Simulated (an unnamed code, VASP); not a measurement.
## Two plane-wave programs on Ir2O

INCAR

```
SYSTEM = Ir2O
  PREC = Accurate
  ENCUT = 800
  EDIFF = 1E-7
  ISMEAR = 0
  SIGMA = 0.1
  LREAL = .FALSE.
  LASPH = .TRUE.
  NELM = 120
  ALGO = Normal
  ISIF = 3
  LWAVE = .FALSE.
  LCHARG = .FALSE.
  GGA = PE
  IBRION = 2
  NSW = 90
  EDIFFG = -0.04
  GGA_COMPAT = .FALSE.
  NELMIN = 4
  KPAR = 8
```

File KPOINTS:

```
regular mesh
0
G
  6 6 6
  0 0 0
```

The input POSCAR:

```
Ir2O
1.0
   -1.9259693463      1.9259693463      4.8411287612
    1.9259693463     -1.9259693463      4.8411287612
    1.9259693463      1.9259693463     -4.8411287612
Ir O
4 2
Direct
    0.2066000000      0.2066000000      0.0000000000
    0.9566000000      0.4566000000      0.5000000000
    0.5434000000      0.0434000000      0.5000000000
    0.7934000000      0.7934000000      0.0000000000
    0.0000000000      0.0000000000      0.0000000000
    0.7500000000      0.2500000000      0.5000000000
```

Input for the unnamed code:

```yaml
crystal:
  lattice:
    - [-1.9259693463, 1.9259693463, 4.8411287612]
    - [1.9259693463, -1.9259693463, 4.8411287612]
    - [1.9259693463, 1.9259693463, -4.8411287612]
  atoms:
    - { symbol: Ir, position: [0.2066, 0.2066, 0.0] }
    - { symbol: Ir, position: [0.9566, 0.4566, 0.5] }
    - { symbol: Ir, position: [0.5434, 0.0434, 0.5] }
    - { symbol: Ir, position: [0.7934, 0.7934, 0.0] }
    - { symbol: O, position: [0.0, 0.0, 0.0] }
    - { symbol: O, position: [0.75, 0.25, 0.5] }
basis:
  ecutwfc: 420
kpoints:
  mp_grid: { grid: [6, 6, 6] }
hamiltonian:
  xc: pbe
scf:
  occupations: { method: gaussian, width: 0.1 }
  lower_state_search: "off"
output:
  forces: true
  stress: true
  eigenvalues: true
relax:
  adjacent_minimum: "off"
  f_tol: 0.04
  max_steps: 70
  cell: { stress_tol: 0.4 }
```

Alike in both runs: task relaxation of cell and atoms; functional PBE; k mesh 6 × 6 × 6; occupations gaussian, width 0.1 eV; no spin polarisation.

|  | VASP | unnamed code |
| --- | --- | --- |
| version | VASP 6.6.1 | unnamed code |
| potentials or method | VASP PAW PBE potentials, release 64 (Ir, O) | scalar-relativistic, plane waves, PAW |
| plane-wave cutoff (eV) | 800 | 420 |
| valence electrons in the cell | 48 | 80 |

VASP gave:

| Quantity | Value |
| --- | --- |
| gap on the k mesh at the Fermi level, each at its own relaxed structure (eV) | none |
| relaxed volume (Å³/atom) | 16.79 |
| relaxed length of the cell vector where the two differ most in proportion (Å) | 7.246 |

**Question.** Estimate the unnamed code's values.

**Answer.** gap on the k mesh at the Fermi level, each at its own relaxed structure (eV): none; relaxed volume (Å³/atom): 13.21; relaxed length of the cell vector where the two differ most in proportion (Å): 11.007.

A gap of «none» marks a metal or a gap that the smearing closes. One of these differences is far larger than is usual between the two programs; its cause wasn't traced. VASP's potentials hold 48 valence electrons a cell and the unnamed code's 80, so a difference there can come from the potentials and not from the codes.

The k mesh is coarse, so the values compare programs but aren't converged. Neither program's run includes spin-orbit coupling. Noted on VASP's run: the volume moved by over 15 %.

Cost of the runs:

|  | unnamed code | VASP |
| --- | --- | --- |
| wall time | 5.9 min | not given |
| run on | 1 thread | 8 cores (one MPI rank each) |
| processor | AMD EPYC 7R43 (Zen 3) | Intel Xeon Platinum 8375C (Ice Lake) |
| launch command | `dft run input.yaml --threads 1 --pin off --max-ram 2560MiB --backend cpu --events-out ev --progress --plain --runs-dir out` | `mpirun -np 8 vasp_std > vasp.out` |

Each run was timed once on a host shared with other jobs, which can slow it. The unnamed code's time covers its whole relaxation, of 40 steps. The unnamed code was a development build.
